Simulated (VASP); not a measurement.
# AcTe (P6_3/mmc) in VASP: notebook

The runs below take AcTe through single point, relaxation of shape and atoms at fixed volume, with PBE.

Program: VASP 6.6.1. These are calculated values, not measurements. Logs are shortened: lines on timing, memory, paths and dates and some standing lists are left out, and cuts for length are marked.

**1. The cell of the first run**

Symmetry: P6_3/mmc, No. 194, hexagonal system. The conventional cell has a = 5.297 Å, b = 5.297 Å, c = 7.383 Å, α = 90.00°, β = 90.00°, γ = 120.00°. Ac (site symmetry -3m) has 6 Te at 3.57 Å and 2 Ac at 3.69 Å within 4.7 Å. Within 4.8 Å of Te (site symmetry -6m2) lie 6 Ac at 3.57 Å and 6 Te at 4.79 Å.

**2. Single point, PBE**

Contents of INCAR:

```
SYSTEM = AcTe
  ALGO = Normal
  EDIFF = 1E-6
  ENCUT = 520
  GGA = PE
  ISIF = 2
  ISMEAR = 0
  LASPH = .TRUE.
  LCHARG = .TRUE.
  LELF = .TRUE.
  LREAL = .FALSE.
  LVHAR = .TRUE.
  LWAVE = .FALSE.
  NBANDS = 25
  NELM = 100
  PREC = Accurate
  SIGMA = 0.05
```

Contents of KPOINTS:

```
k-points
0
G
  4 4 4
  0 0 0
```

Contents of POSCAR:

```
AcTe
1.0
    5.2972395797      0.0000000000      0.0000000000
   -2.6486197899      4.5875440459      0.0000000000
    0.0000000000      0.0000000000      7.3830551091
Ac Te
2 2
Direct
    0.0000000000      0.0000000000      0.0000000000
    0.0000000000      0.0000000000      0.5000000000
    0.3333333333      0.6666666667      0.2500000000
    0.6666666667      0.3333333333      0.7500000000
```

Potentials or basis: VASP PAW PBE potentials, release 64 (Ac, Te).

On the command line:

```
cat potpaw_PBE.64/Ac/POTCAR potpaw_PBE.64/Te/POTCAR > POTCAR
mpirun -np 1 vasp_std > vasp.out
```

OUTCAR:

```text
SYSTEM = AcTe
   EDIFF = 1E-6
   ENCUT = 520
   GGA = PE
   ISIF = 2
   ISMEAR = 0
   LASPH = .TRUE.
   LREAL = .FALSE.
   NELM = 100
   PREC = Accurate

 ion  position               nearest neighbor table
   1  0.000  0.000  0.000-   3 3.57   4 3.57   3 3.57   4 3.57   4 3.57   3 3.57
   2  0.000  0.000  0.500-   3 3.57   4 3.57   3 3.57   4 3.57   4 3.57   3 3.57
   3  0.333  0.667  0.250-   1 3.57   2 3.57   1 3.57   2 3.57   1 3.57   2 3.57
   4  0.667  0.333  0.750-   1 3.57   2 3.57   1 3.57   2 3.57   1 3.57   2 3.57

  LATTYP: Found a hexagonal cell.
 ALAT       =     5.2972395797
 C/A-ratio  =     1.3937551810

  Lattice vectors:

 A1 = (   5.2972395797,   0.0000000000,   0.0000000000)
 A2 = (  -2.6486197899,   4.5875440459,   0.0000000000)
 A3 = (   0.0000000000,   0.0000000000,   7.3830551091)

Analysis of symmetry for initial positions (statically):
=====================================================================
 Subroutine PRICEL returns:
 Original cell was already a primitive cell.

 Routine SETGRP: Setting up the symmetry group for a
 hexagonal supercell.

 Subroutine GETGRP returns: Found 24 space group operations
 (whereof 12 operations were pure point group operations)
 out of a pool of 24 trial point group operations.

The static configuration has the point symmetry D_3d.
 The point group associated with its full space group is D_6h.

Analysis of symmetry for dynamics (positions and initial velocities):
=====================================================================
 Subroutine PRICEL returns:
 Original cell was already a primitive cell.

 Routine SETGRP: Setting up the symmetry group for a
 hexagonal supercell.

 Subroutine GETGRP returns: Found 24 space group operations
 (whereof 12 operations were pure point group operations)
 out of a pool of 24 trial point group operations.

The dynamic configuration has the point symmetry D_3d.
 The point group associated with its full space group is D_6h.

 Subroutine INISYM returns: Found 24 space group operations
 (whereof 12 operations are pure point group operations),
 and found     1 'primitive' translations

----------------------------------------------------------------------------------------

                                     Primitive cell

  volume of cell :     179.4180

  direct lattice vectors                    reciprocal lattice vectors
     5.297239580  0.000000000  0.000000000     0.188777567  0.108990779  0.000000000
    -2.648619790  4.587544046  0.000000000     0.000000000  0.217981558  0.000000000
     0.000000000  0.000000000  7.383055109     0.000000000  0.000000000  0.135445285

  length of vectors
     5.297239580  5.297239580  7.383055109     0.217981558  0.217981558  0.135445285

  position of ions in fractional coordinates (direct lattice)
     0.000000000  0.000000000  0.000000000
     0.000000000  0.000000000  0.500000000
     0.333333333  0.666666667  0.250000000
     0.666666667  0.333333333  0.750000000

  ion indices of the primitive-cell ions
   primitive index   ion index
                 1           1
                 2           2
                 3           3
                 4           4

----------------------------------------------------------------------------------------

 KPOINTS: k-points

Automatic generation of k-mesh.
 Grid dimensions read from file:
 generate k-points for:    4    4    4

 Generating k-lattice:

  Cartesian coordinates                     Fractional coordinates (reciprocal lattice)
     0.047194392  0.027247695  0.000000000     0.250000000  0.000000000  0.000000000
     0.000000000  0.054495390  0.000000000     0.000000000  0.250000000  0.000000000
     0.000000000  0.000000000  0.033861321     0.000000000  0.000000000  0.250000000

  Length of vectors
     0.054495390  0.054495390  0.033861321

  Shift w.r.t. Gamma in fractional coordinates (k-lattice)
     0.000000000  0.000000000  0.000000000

 Subroutine IBZKPT returns following result:
 ===========================================

 Found     12 irreducible k-points:

 Following reciprocal coordinates:
            Coordinates               Weight
  0.000000  0.000000  0.000000      1.000000
  0.250000  0.000000  0.000000      6.000000
  0.500000  0.000000  0.000000      3.000000
  0.250000  0.250000  0.000000      6.000000
  0.000000  0.000000  0.250000      2.000000
  0.250000  0.000000  0.250000     12.000000
  0.500000  0.000000  0.250000      6.000000
  0.250000  0.250000  0.250000     12.000000
  0.000000  0.000000  0.500000      1.000000
  0.250000  0.000000  0.500000      6.000000
  0.500000  0.000000  0.500000      3.000000
  0.250000  0.250000  0.500000      6.000000
   k-points           NKPTS =     12   k-points in BZ     NKDIM =     12   number of bands    NBANDS=     25
   number of dos      NEDOS =    301   number of ions     NIONS =      4
   total plane-waves  NPLWV =  89600
   dimension x,y,z NGX =    40 NGY =   40 NGZ =   56
[... 93 lines left out ...]

 k-point     3 :       0.5000    0.0000    0.0000
  band No.  band energies     occupation
      1     -30.8651      2.00000
      2     -30.7897      2.00000
      3     -11.0867      2.00000
      4     -10.8018      2.00000
      5     -10.6659      2.00000
      6     -10.5444      2.00000
[... 17 lines left out ...]
     24       8.3748      0.00000
     25       8.5769      0.00000

 k-point     4 :       0.2500    0.2500    0.0000
  band No.  band energies     occupation
      1     -30.8651      2.00000
      2     -30.7897      2.00000
      3     -11.0857      2.00000
      4     -10.7704      2.00000
      5     -10.7010      2.00000
      6     -10.5301      2.00000
[... 17 lines left out ...]
     24       8.1192      0.00000
     25       8.5275      0.00000

 k-point     5 :       0.0000    0.0000    0.2500
  band No.  band energies     occupation
      1     -30.8555      2.00000
      2     -30.8020      2.00000
      3     -10.9776      2.00000
      4     -10.6170      2.00000
      5     -10.6170      2.00000
      6     -10.4974      2.00000
[... 17 lines left out ...]
     24       7.7571      0.00000
     25       7.7571      0.00000

 k-point     6 :       0.2500    0.0000    0.2500
  band No.  band energies     occupation
      1     -30.8548      2.00000
      2     -30.8014      2.00000
      3     -10.9504      2.00000
      4     -10.6946      2.00000
      5     -10.6287      2.00000
      6     -10.5409      2.00000
[... 17 lines left out ...]
     24       7.9790      0.00000
     25       8.3265      0.00000

 k-point     7 :       0.5000    0.0000    0.2500
  band No.  band energies     occupation
      1     -30.8542      2.00000
      2     -30.8009      2.00000
      3     -10.9231      2.00000
      4     -10.7652      2.00000
      5     -10.6404      2.00000
      6     -10.5847      2.00000
[... 17 lines left out ...]
     24       8.1901      0.00000
     25       8.2459      0.00000

 k-point     8 :       0.2500    0.2500    0.2500
  band No.  band energies     occupation
      1     -30.8542      2.00000
      2     -30.8009      2.00000
      3     -10.9215      2.00000
      4     -10.7376      2.00000
      5     -10.6737      2.00000
      6     -10.5657      2.00000
[... 17 lines left out ...]
     24       8.1368      0.00000
     25       8.5446      0.00000

 k-point     9 :       0.0000    0.0000    0.5000
  band No.  band energies     occupation
      1     -30.8288      2.00000
      2     -30.8288      2.00000
      3     -10.5579      2.00000
      4     -10.5579      2.00000
      5     -10.5579      2.00000
      6     -10.5579      2.00000
[... 17 lines left out ...]
     24       8.0250      0.00000
     25       8.1337      0.00000

 k-point    10 :       0.2500    0.0000    0.5000
  band No.  band energies     occupation
      1     -30.8282      2.00000
      2     -30.8282      2.00000
      3     -10.6249      2.00000
      4     -10.6249      2.00000
      5     -10.5679      2.00000
      6     -10.5679      2.00000
[... 17 lines left out ...]
     24       7.1688      0.00000
     25       8.5465      0.00000

 k-point    11 :       0.5000    0.0000    0.5000
  band No.  band energies     occupation
      1     -30.8277      2.00000
      2     -30.8277      2.00000
      3     -10.6792      2.00000
      4     -10.6792      2.00000
      5     -10.5778      2.00000
      6     -10.5778      2.00000
[... 17 lines left out ...]
     24       7.6111      0.00000
     25       7.8061      0.00000

 k-point    12 :       0.2500    0.2500    0.5000
  band No.  band energies     occupation
      1     -30.8276      2.00000
      2     -30.8276      2.00000
      3     -10.6594      2.00000
      4     -10.6594      2.00000
      5     -10.5989      2.00000
      6     -10.5989      2.00000
[... 17 lines left out ...]
     24       7.4620      0.00000
     25       8.5962      0.00000

------------------------ aborting loop because EDIFF is reached ----------------------------------------

  FORCE on cell =-STRESS in cart. coord.  units (eV):
  Direction    XX          YY          ZZ          XY          YZ          ZX
  --------------------------------------------------------------------------------------
  -------------------------------------------------------------------------------------
  Total       -5.3966411     -5.3966411     -0.8064879      0.0000000      0.0000000     -0.0000000
  in kB      -48.1912446    -48.1912446     -7.2018235      0.0000000      0.0000000     -0.0000000
  external PRESSURE =     -34.5281042 kB  Pullay stress =       0.0000000 kB

 VOLUME and BASIS-vectors are now :
 -----------------------------------------------------------------------------
  energy-cutoff  :      520.00
  volume of cell :      179.42
      direct lattice vectors                 reciprocal lattice vectors
     5.297239580  0.000000000  0.000000000     0.188777567  0.108990779  0.000000000
    -2.648619790  4.587544046  0.000000000     0.000000000  0.217981558  0.000000000
     0.000000000  0.000000000  7.383055109     0.000000000  0.000000000  0.135445285

 POSITION                                       TOTAL-FORCE (eV/Angst)
 -----------------------------------------------------------------------------------
      0.00000      0.00000      0.00000        -0.000000      0.000000      0.000000
      0.00000      0.00000      3.69153         0.000000      0.000000      0.000000
     -0.00000      3.05836      1.84576        -0.000000      0.000000      0.000000
      2.64862      1.52918      5.53729         0.000000     -0.000000     -0.000000
 -----------------------------------------------------------------------------------
    total drift:                                0.000000     -0.000000     -0.000000

  FREE ENERGIE OF THE ION-ELECTRON SYSTEM (eV)
  ---------------------------------------------------
  free  energy   TOTEN  =       -19.2962942091 eV

  energy  without entropy=      -19.2916890856  energy(sigma->0) =      -19.29399165
```

It took 37 s on 1 thread of Intel Xeon 6975P-C (Granite Rapids), shared host; peak memory 0.31 GiB.

What came out:

| Property | Result |
| --- | --- |
| Free energy | -19.2963 eV |
| Pressure | -3.5 GPa |
| Band gap on the k mesh | zero (bands 17 and 18 overlap by 0.81 eV) |

Levels at points of the mesh, in eV from the Fermi level:
```
           k point  band 15  band 16  band 17  band 18  band 19  band 20
(0.00, 0.00, 0.00)    -2.72    -2.40    -1.60    -0.39    -0.39    -0.04
(0.50, 0.00, 0.00)    -3.25    -3.14    -1.52     0.47     1.18     1.24
(0.00, 0.00, 0.50)    -3.51    -3.51     0.42     0.42     0.47     0.47
(0.50, 0.00, 0.50)    -3.08    -3.08     0.11     0.11     1.39     1.39
```

Caveat: the cell stands under tension; spin-orbit coupling is left out, which moves the levels of the heavy elements.

**3. Single point, PBE**

This run uses another cell than the first one, of 37.92 Å³/atom.

Contents of INCAR:

```
SYSTEM = AcTe
PREC = Accurate
ENCUT = 520
EDIFF = 1E-6
ISMEAR = 0
SIGMA = 0.05
LREAL = .FALSE.
LASPH = .TRUE.
NELM = 100
ALGO = Normal
ISIF = 2
LWAVE = .FALSE.
LCHARG = .FALSE.
GGA = PE
NBANDS = 25
```

Contents of KPOINTS:

```
Automatic mesh
0
G
  10 10 4
  0 0 0
```

Contents of POSCAR:

```
AcTe
1.0
    4.5411286667      0.0000000000      0.0000000000
   -2.2705643333      3.9327327872      0.0000000000
    0.0000000000      0.0000000000      8.4935089674
Ac Te
2 2
Direct
    0.0000000000      0.0000000000      0.0000000000
    0.0000000000      0.0000000000      0.5000000000
    0.3333333333      0.6666666667      0.2500000000
    0.6666666667      0.3333333333      0.7500000000
```

Potentials or basis: VASP PAW PBE potentials, release 64 (Ac, Te).

On the command line:

```
cat potpaw_PBE.64/Ac/POTCAR potpaw_PBE.64/Te/POTCAR > POTCAR
mpirun -np 1 vasp_std > vasp.out
```

It took 85 s on 1 thread of Intel Xeon 6975P-C (Granite Rapids), shared host; peak memory 0.37 GiB.

Results (log left out):

```yaml
Free_energy: -20.0362 eV
Pressure: 0.4 GPa
Band_gap_on_the_k_mesh: zero (bands 17 and 18 overlap by 0.86 eV)
```

Levels at points of the mesh, in eV from the Fermi level:
| k point | band 15 | band 16 | band 17 | band 18 | band 19 | band 20 |
| --- | --- | --- | --- | --- | --- | --- |
| (0.00, 0.00, 0.00) | -2.25 | -2.25 | -1.29 | 0.57 | 0.59 | 0.59 |
| (0.50, 0.00, 0.00) | -2.98 | -2.55 | -1.16 | -0.03 | 2.14 | 2.20 |
| (0.00, 0.00, 0.50) | -2.89 | -2.89 | 0.18 | 0.18 | 1.17 | 1.17 |
| (0.50, 0.00, 0.50) | -3.12 | -3.12 | -0.31 | -0.31 | 1.54 | 1.54 |

Caveat: spin-orbit coupling is left out, which moves the levels of the heavy elements.

**4. Relaxation of shape and atoms at fixed volume, PBE**

This run uses another cell than the first one, of 37.92 Å³/atom.

Contents of INCAR:

```
PREC = Accurate
ENCUT = 600
EDIFF = 1E-7
ISMEAR = 0
SIGMA = 0.05
LREAL = False
LASPH = True
NELM = 100
ALGO = Normal
ISIF = 4
LWAVE = False
LCHARG = False
GGA = PE
IBRION = 2
NSW = 60
EDIFFG = -0.01
```

Contents of KPOINTS:

```
Automatic mesh
0
Gamma
  10 10 4
```

Contents of POSCAR:

```
AcTe
1.0
    4.4104406351      0.0000000000      0.0000000000
   -2.2052203175      3.8195536319      0.0000000000
    0.0000000000      0.0000000000      9.0043175467
Ac Te
2 2
Direct
    0.0000000000      0.0000000000      0.0000000000
    0.0000000000      0.0000000000      0.5000000000
    0.3333333333      0.6666666667      0.2500000000
    0.6666666667      0.3333333333      0.7500000000
```

On the command line:

```
cat potpaw_PBE.64/Ac/POTCAR potpaw_PBE.64/Te/POTCAR > POTCAR
mpirun -np 1 vasp_std > vasp.out
```

It took 7.3 min on 1 thread of Intel Xeon 6975P-C (Granite Rapids), shared host; peak memory 0.42 GiB.

Results (log left out):

```yaml
Free_energy: -20.0362 eV
Energy_gained_by_relaxing: 5.6 meV/atom
Ionic_steps: 7
Pressure_after_relaxing: 0.5 GPa
Band_gap_on_the_k_mesh: zero (bands 17 and 18 overlap by 0.85 eV)
```

The path:
```tsv
step	energy change (eV)	largest force (eV/Å)	pressure (GPa)	volume (Å³)
1	0.0000	0.0000	-0.06	151.69
2	-0.0062	0.0000	0.02	151.69
3	-0.0115	0.0000	0.14	151.69
4	-0.0204	0.0000	0.35	151.69
5	0.0039	0.0000	0.86	151.69
6	-0.0223	0.0000	0.42	151.69
7	-0.0224	0.0000	0.45	151.69
```

Final structure:
```
Ac Te
1.0
     4.54320    0.00000    0.00000
    -2.27160    3.93453    0.00000
     0.00000    0.00000    8.48577
Ac Te
2 2
Cartesian
  -2.2716 3.9345 0.0000
  -2.2716 3.9345 4.2429
  0.0000 2.6230 2.1214
  2.2716 1.3115 6.3643
```

Levels at points of the mesh, in eV from the Fermi level:
```csv
k point,band 13,band 14,band 15,band 16,band 17,band 18,band 19,band 20,band 21
"(0.00, 0.00, 0.00)",-3.34,-2.72,-2.25,-2.25,-1.29,0.56,0.58,0.58,0.74
"(0.50, 0.00, 0.00)",-3.60,-3.42,-2.98,-2.55,-1.16,-0.02,2.14,2.20,2.64
"(0.00, 0.00, 0.50)",-2.90,-2.90,-2.90,-2.90,0.18,0.18,1.17,1.17,1.17
"(0.50, 0.00, 0.50)",-3.58,-3.58,-3.13,-3.13,-0.31,-0.31,1.54,1.54,2.82
```

Caveat: spin-orbit coupling is left out, which moves the levels of the heavy elements.

**5. Single point, PBE**

Contents of INCAR:

```
PREC     = Accurate       # precision mode
ENCUT    = 520            # plane-wave cutoff, eV
EDIFF    = 1E-7           # SCF threshold, eV
ISMEAR   = 0              # smearing method
SIGMA    = 0.05           # smearing width, eV
LREAL    = Auto         
LASPH    = True           # aspherical terms in the spheres
NELM     = 100            # most SCF steps
ALGO     = Normal         # electronic algorithm
ISIF     = 2              # what is computed and relaxed
LWAVE    = False          # write WAVECAR
LCHARG   = True           # write CHGCAR
GGA      = PE             # functional
LELF     = True           # ELF
LVHAR    = True         
NBANDS   = 82             # bands
```

Contents of KPOINTS:

```
regular mesh
0
Gamma
  3 3 3
```

Contents of POSCAR:

```
AcTe
1.0
    9.1104912458     -0.0000000001      0.0000000000
   -4.5552456228      7.8899168598      0.0000000000
    0.0000000000      0.0000000000      8.5199126444
Ac Te
8 8
Direct
    0.0000000000      0.0000000000      0.0000000000
    0.0000000000      0.0000000000      0.5000000000
    0.0000000000      0.5000000000      0.0000000000
    0.0000000000      0.5000000000      0.5000000000
    0.5000000000      0.0000000000      0.0000000000
    0.5000000000      0.0000000000      0.5000000000
    0.5000000000      0.5000000000      0.0000000000
    0.5000000000      0.5000000000      0.5000000000
    0.1666666667      0.3333333333      0.2500000000
    0.3333333333      0.1666666667      0.7500000000
    0.1666666667      0.8333333333      0.2500000000
    0.3333333333      0.6666666667      0.7500000000
    0.6666666667      0.3333333333      0.2500000000
    0.8333333333      0.1666666667      0.7500000000
    0.6666666667      0.8333333333      0.2500000000
    0.8333333333      0.6666666667      0.7500000000
```

On the command line:

```
cat potpaw_PBE.64/Ac/POTCAR potpaw_PBE.64/Te/POTCAR > POTCAR
mpirun -np 1 vasp_std > vasp.out
```

Run time: 8.9 min. Hardware: 1 thread of Intel Xeon 6975P-C (Granite Rapids), shared host; peak memory 0.73 GiB.

Results (log left out):

| Property | Result |
| --- | --- |
| Free energy | -80.2061 eV |
| Pressure | 0.0 GPa |
| Band gap on the k mesh | zero (bands 68 and 69 overlap by 0.63 eV) |

Levels at points of the mesh, in eV from the Fermi level:
```tsv
k point	band 66	band 67	band 68	band 69	band 70	band 71
(0.00, 0.00, 0.00)	-1.10	-1.10	-1.10	0.01	0.01	0.01
```

Caveat: spin-orbit coupling is left out, which moves the levels of the heavy elements.

**6. Summary**

| task | cell | k mesh | cutoff (eV) | gap on the mesh (eV) | pressure (GPa) |
| --- | --- | --- | --- | --- | --- |
| single point | a = 5.297, b = 5.297, c = 7.383 Å, angles 90.0, 90.0, 120.0°, 4 atoms, atomic positions A | 4 × 4 × 4 | 520 | none | -3.5 |
| single point | a = 4.541, b = 4.541, c = 8.494 Å, angles 90.0, 90.0, 120.0°, 4 atoms, atomic positions A | 10 × 10 × 4 | 520 | none | 0.4 |
| relaxation of shape and atoms at fixed volume | relaxed from a = 4.410, b = 4.410, c = 9.004 Å, angles 90.0, 90.0, 120.0°, 4 atoms, atomic positions A | 10 × 10 × 4 | 600 | none | 0.5 |
| single point | a = 9.110, b = 9.110, c = 8.520 Å, angles 90.0, 90.0, 120.0°, 16 atoms, atomic positions B | 3 × 3 × 3 | 520 | none | 0.0 |

Alike in all rows: level PBE; potentials or basis VASP PAW PBE potentials, release 64 (Ac, Te); no spin polarisation; smearing gaussian 0.05 eV.

Caveats: spin-orbit coupling is left out, which moves the levels of the heavy elements; the cell stands under tension (at least some runs).

Total energies depend on the potentials used, so only differences within one code and one set of settings carry meaning.
